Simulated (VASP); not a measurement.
# Hg (P2_1/m) in VASP: further runs

The runs below take Hg through single point, with PBE.

All numbers are computed with VASP 6.6.1; they aren't measurements. Logs are shortened: lines on timing, memory, paths and dates and some standing lists are left out, and cuts for length are marked.

## 1. The cell of the first run

The structure is monoclinic, space group P2_1/m (No. 11). The conventional cell has a = 3.329 Å, b = 5.258 Å, c = 3.350 Å, α = 90.00°, β = 119.18°, γ = 90.00°. Within 4.2 Å of Hg (site symmetry m) lie 12 Hg at 3.20 to 3.41 Å.

## 2. Single point, PBE (strained)

The input, INCAR:

```
  PREC = Accurate
  ENCUT = 520
  EDIFF = 1E-6
  ISMEAR = 0
  SIGMA = 0.05
  LREAL = F
  LASPH = T
  NELM = 100
  ALGO = Fast
  ISIF = 2
  LWAVE = F
  LCHARG = F
  GGA = PE
  NBANDS = 19
```

The input, KPOINTS:

```
Automatic mesh
0
Gamma
  12 8 12
```

The input, POSCAR:

```
Hg
1.0
    3.3289944421      0.0000000000      0.0138238773
    0.0000000000      5.2584303451      0.0000000000
   -1.6456206733      0.0000000000      2.9179289628
Hg
2
Direct
    0.6257221058      0.2500000000      0.8102057515
    0.3742778942      0.7500000000      0.1897942485
```

Potentials or basis: VASP PAW PBE potentials, release 64 (Hg).

On the command line:

```bash
$ cat potpaw_PBE.64/Hg/POTCAR > POTCAR
$ mpirun -np 1 vasp_std > vasp.out
```

OUTCAR:

```text
PREC = Accurate
   ENCUT = 520
   EDIFF = 1E-6
   ISMEAR = 0
   LREAL = F
   LASPH = T
   NELM = 100
   ISIF = 2
   GGA = PE

 ion  position               nearest neighbor table
   1  0.626  0.250  0.810-   2 3.20   2 3.20   2 3.20   2 3.20   2 3.41   2 3.41
   2  0.374  0.750  0.190-   1 3.20   1 3.20   1 3.20   1 3.20   1 3.41   1 3.41

  LATTYP: Found a simple monoclinic cell.
 ALAT       =     3.3290231443
 B/A-ratio  =     1.5795715792
 C/A-ratio  =     1.0062956824
 COS(beta)  =    -0.4876115384

  Lattice vectors:

 A1 = (   3.3289944421,   0.0000000000,   0.0138238773)
 A2 = (   0.0000000000,   5.2584303451,   0.0000000000)
 A3 = (  -1.6456206733,   0.0000000000,   2.9179289628)

Analysis of symmetry for initial positions (statically):
=====================================================================
 Subroutine PRICEL returns:
 Original cell was already a primitive cell.

 Routine SETGRP: Setting up the symmetry group for a
 simple monoclinic supercell.

 Subroutine GETGRP returns: Found  4 space group operations
 (whereof  2 operations were pure point group operations)
 out of a pool of  4 trial point group operations.

The static configuration has the point symmetry S_2 .
 The point group associated with its full space group is C_2h.

Analysis of symmetry for dynamics (positions and initial velocities):
=====================================================================
 Subroutine PRICEL returns:
 Original cell was already a primitive cell.

 Routine SETGRP: Setting up the symmetry group for a
 simple monoclinic supercell.

 Subroutine GETGRP returns: Found  4 space group operations
 (whereof  2 operations were pure point group operations)
 out of a pool of  4 trial point group operations.

The dynamic configuration has the point symmetry S_2 .
 The point group associated with its full space group is C_2h.

 Subroutine INISYM returns: Found  4 space group operations
 (whereof  2 operations are pure point group operations),
 and found     1 'primitive' translations

----------------------------------------------------------------------------------------

                                     Primitive cell

  volume of cell :      51.1988

  direct lattice vectors                    reciprocal lattice vectors
     3.328994442  0.000000000  0.013823877     0.299689162  0.000000000  0.169015314
[... 83 lines left out ...]
   LASPH  =      T    aspherical Exc in radial PAW
   ENCUT  =  520.0 eV  38.22 Ry    6.18 a.u.   6.19  9.78  6.23*2*pi/ulx,y,z
   NELM   =    100;   NELMIN=  2; NELMDL= -5     # of ELM steps
   EDIFF  = 0.1E-05   stopping-criterion for ELM
   LREAL  =      F    real-space projection
   EDIFFG = 0.1E-04   stopping-criterion for IOM
   NSW    =      0    number of steps for IOM
   IBRION =     -1    ionic relax: 0-MD 1-quasi-New 2-CG
   NFREE  =      0    steps in history (QN), initial steepest desc. (CG)
   ISIF   =      2    stress and relaxation
   ISYM   =      2    0-nonsym 1-usesym 2-fastsym
   POTIM  = 0.5000    time-step for ionic-motion
   TEBEG  =    0.0;   TEEND  =   0.0 temperature during run
   PSTRESS=    0.0 pullay stress
   NELECT =      24.0000    total number of electrons
   NUPDOWN=      -1.0000    fix difference up-down
   EMIN   =  10.00;   EMAX   =-10.00  energy-range for DOS
   EFERMI =   0.00;   METHOD = LEGACY
   ISMEAR =     0;   SIGMA  =   0.05  broadening in eV -4-tet -1-fermi 0-gaus
   EFERMI_NEDOS =   21; number of points for ismear=-14 and -15
   IALGO  =     68    algorithm
   IMIX   =      4    mixing-type and parameters
     AMIX     =   0.40;   BMIX     =  1.00
     AMIX_MAG =   1.60;   BMIX_MAG =  1.00
  volume/ion in A,a.u.               =      25.60       172.75
  Fermi-wavevector in a.u.,A,eV,Ry     =   1.271721  2.403205 22.004366  1.617275
  Thomas-Fermi vector in A             =   2.404639
   LORBIT       =      0    0 simple, 1 ext, 2 COOP (PROOUT), +10 PAW based schemes
   GGA     = PE    functional components
   LHFCALC =     F    Hartree Fock is set to
   AEXX    =    0.0000 exact exchange contribution
   IVDW    =     0    specifies the selected vdW correction
   LEPSILON=     F    determine dielectric tensor
   LRPA    =     F    only Hartree local field effects (RPA)
 non-spin polarized calculation
 RMM-DIIS sequential band-by-band and
 Gauss-broadening in eV      SIGMA  =   0.05
  energy-cutoff  :      520.00
  volume of cell :       51.20
 maximum number of plane-waves:      1399
 NGX is ok and might be reduce to    28

 number of electron      24.0000000 magnetization

 Free energy of the ion-electron system (eV)
  ---------------------------------------------------
  ext. energy  EPLUGINS =         0.00000000
  ---------------------------------------------------
  free energy    TOTEN  =        -0.28727664 eV

  energy without entropy =       -0.28682238  energy(sigma->0) =       -0.28704951

 E-fermi :   1.8358     XC(G=0): -10.4093

 val. band max:        1.8265649841   @ k =  -0.3333   0.0000   0.4167
 cond. band min:       1.8493711828   @ k =  -0.2500   0.0000   0.4167
 fundamental gap:      0.0228061987
 Fermi energy:         1.8357503068

 k-point     1 :       0.0000    0.0000    0.0000
  band No.  band energies     occupation
      1      -6.2851      2.00000
      2      -5.4080      2.00000
      3      -4.6624      2.00000
      4      -4.6115      2.00000
      5      -4.5183      2.00000
      6      -4.5005      2.00000
[... 505 lines left out ...]
      6      -4.5055      2.00000
[... 11 lines left out ...]
     18      14.2240      0.00000
     19      14.3712      0.00000

 [... further k-points ...]

------------------------ aborting loop because EDIFF is reached ----------------------------------------

  FORCE on cell =-STRESS in cart. coord.  units (eV):
  Direction    XX          YY          ZZ          XY          YZ          ZX
  --------------------------------------------------------------------------------------
  -------------------------------------------------------------------------------------
  Total        0.7501324      0.9982460      0.9616200      0.0000000      0.0000000     -0.1503311
  in kB       23.4740878     31.2383684     30.0922237      0.0000000      0.0000000     -4.7043491
  external PRESSURE =      28.2682267 kB  Pullay stress =       0.0000000 kB

 VOLUME and BASIS-vectors are now :
 -----------------------------------------------------------------------------
  energy-cutoff  :      520.00
  volume of cell :       51.20
      direct lattice vectors                 reciprocal lattice vectors
     3.328994442  0.000000000  0.013823877     0.299689162  0.000000000  0.169015314
     0.000000000  5.258430345  0.000000000     0.000000000  0.190170818  0.000000000
    -1.645620673  0.000000000  2.917928963    -0.001419797  0.000000000  0.341908102

 POSITION                                       TOTAL-FORCE (eV/Angst)
 -----------------------------------------------------------------------------------
      0.74973      1.31461      2.37277         0.015918      0.000000      0.002540
      0.93364      3.94382      0.55898        -0.015918      0.000000     -0.002540
 -----------------------------------------------------------------------------------
    total drift:                                0.000000     -0.000000      0.000000

  FREE ENERGIE OF THE ION-ELECTRON SYSTEM (eV)
  ---------------------------------------------------
  free  energy   TOTEN  =        -0.2872766410 eV

  energy  without entropy=       -0.2868223784  energy(sigma->0) =       -0.28704951
```

OSZICAR:

```text
N       E                     dE             d eps       ncg     rms          rms(c)
DAV:   1     0.178061833899E+03    0.17806E+03   -0.12344E+04 14076   0.121E+03
DAV:   2     0.395222345009E+01   -0.17411E+03   -0.16594E+03 14758   0.313E+02
DAV:   3    -0.324885925201E+00   -0.42771E+01   -0.42624E+01 16000   0.536E+01
DAV:   4    -0.331920877026E+00   -0.70350E-02   -0.70341E-02 15077   0.214E+00
DAV:   5    -0.331931801996E+00   -0.10925E-04   -0.10925E-04 15491   0.809E-02    0.403E+00
RMM:   6    -0.289597181220E+00    0.42335E-01   -0.95921E-02 14125   0.258E+00    0.307E+00
RMM:   7    -0.287324841443E+00    0.22723E-02   -0.20602E-02 14547   0.995E-01    0.108E+00
RMM:   8    -0.287221658255E+00    0.10318E-03   -0.28833E-03 14794   0.632E-01    0.674E-02
RMM:   9    -0.287260810690E+00   -0.39152E-04   -0.14535E-04 15309   0.106E-01    0.468E-02
RMM:  10    -0.287276953853E+00   -0.16143E-04   -0.41612E-05 15142   0.752E-02    0.840E-03
RMM:  11    -0.287276641000E+00    0.31285E-06   -0.27881E-06 10690   0.147E-02
   1 F= -.28727664E+00 E0= -.28704951E+00  d E =-.454263E-03
```

stdout:

```text
POSCAR found type information on POSCAR Hg
 POSCAR found :  1 types and       2 ions
 scaLAPACK will be used
 LDA part: xc-table for (Slater+PW92), standard interpolation
 POSCAR, INCAR and KPOINTS ok, starting setup
 FFT: planning ... GRIDC
 FFT: planning ... GRID_SOFT
 FFT: planning ... GRID
 WAVECAR not read
 entering main loop
```

Wall time 2.3 min (1 thread of AMD EPYC 9R45 (Zen 5), shared host); peak memory 0.37 GiB.

What came out:

- Free energy: -0.2873 eV
- Pressure: 2.8 GPa
- Largest force: 0.016 eV/Å
- Band gap on the k mesh: zero (bands 12 and 13 overlap by 1.08 eV)

Forces on the atoms (eV/Å):
```
Hg   0.016  0.000  0.003
Hg  -0.016  0.000 -0.003
```

Levels at points of the mesh, in eV from the Fermi level:
```
           k point  band 9  band 10  band 11  band 12  band 13  band 14  band 15  band 16
(0.00, 0.00, 0.00)   -6.01    -5.71    -5.38    -1.04    -0.78    11.14    12.06    12.94
(0.50, 0.00, 0.00)   -5.49    -5.34    -2.43    -1.75     2.76     3.46     3.66     6.69
(0.00, 0.50, 0.00)   -5.77    -5.77    -5.68    -5.68     7.22     7.22    12.55    12.55
(0.50, 0.50, 0.00)   -5.47    -5.47    -1.40    -1.40     0.32     0.32     8.87     8.87
(0.00, 0.00, 0.50)   -5.47    -5.44    -2.40    -2.13     2.94     3.42     4.59     6.75
(0.50, 0.00, 0.50)   -5.48    -5.42    -2.23    -1.97     3.01     3.50     4.68     6.58
(0.00, 0.50, 0.50)   -5.44    -5.44    -1.08    -1.08    -0.18    -0.18     8.88     8.88
(0.50, 0.50, 0.50)   -5.42    -5.42    -0.94    -0.94    -0.03    -0.03     8.43     8.43
```

Caveat: the cell differs from its parent crystal (strained); spin-orbit coupling is left out, which moves the levels of the heavy elements.

## 3. Single point, PBE (strained)

INCAR: that of step 2 with these lines changed.

```diff
@@ -2,3 +2,3 @@
   ENCUT = 520
-  EDIFF = 1E-6
+  EDIFF = 1E-7
   ISMEAR = 0
@@ -7,3 +7,3 @@
   LASPH = T
-  NELM = 100
+  NELM = 60
   ALGO = Fast
```

The input, KPOINTS:

```
regular mesh
0
Gamma
  12 8 12
```

The input, POSCAR:

```
Hg
1.0
    3.3376300988      0.0000000000      0.0494246278
    0.0000000000      5.7373493277      0.0000000000
   -1.6183796753      0.0000000000      2.9656717978
Hg
2
Direct
    0.6859167877      0.2500000000      0.7891501896
    0.3140832123      0.7500000000      0.2108498104
```

Potentials or basis: VASP PAW PBE potentials, release 64 (Hg).

On the command line:

```bash
$ cat potpaw_PBE.64/Hg/POTCAR > POTCAR
$ mpirun -np 1 vasp_std > vasp.out
```

It took 3.1 min on 1 thread of AMD EPYC 9R45 (Zen 5), shared host; peak memory 0.41 GiB.

The run converged. Its results:

- Free energy: -0.3517 eV
- Pressure: 0.7 GPa
- Largest force: 0.005 eV/Å
- Band gap on the k mesh: zero (bands 12 and 13 overlap by 0.90 eV)

Forces on the atoms (eV/Å):
```
Hg  -0.001  0.000  0.005
Hg   0.001  0.000 -0.005
```

Stress tensor (GPa, compression positive):
```
0.96 0.00 0.07
0.00 0.20 0.00
0.07 0.00 1.01
```

Levels at points of the mesh, in eV from the Fermi level:
```tsv
k point	band 10	band 11	band 12	band 13	band 14	band 15
(0.00, 0.00, 0.00)	-5.61	-5.37	-1.99	-0.67	10.78	11.91
(0.50, 0.00, 0.00)	-5.33	-2.08	-1.65	2.17	2.73	4.22
(0.00, 0.50, 0.00)	-5.62	-5.56	-5.56	5.49	5.49	12.31
(0.50, 0.50, 0.00)	-5.30	-1.06	-1.06	0.09	0.09	8.27
(0.00, 0.00, 0.50)	-5.34	-2.13	-1.91	2.21	2.62	4.47
(0.50, 0.00, 0.50)	-5.31	-1.92	-0.99	1.94	3.02	3.53
(0.00, 0.50, 0.50)	-5.32	-1.11	-1.11	-0.09	-0.09	8.36
(0.50, 0.50, 0.50)	-5.32	-1.07	-1.07	0.68	0.68	8.07
```

Caveat: the cell differs from its parent crystal (strained); spin-orbit coupling is left out, which moves the levels of the heavy elements.

The gap in the log of VASP goes by the Fermi energy; the results here count the filled bands.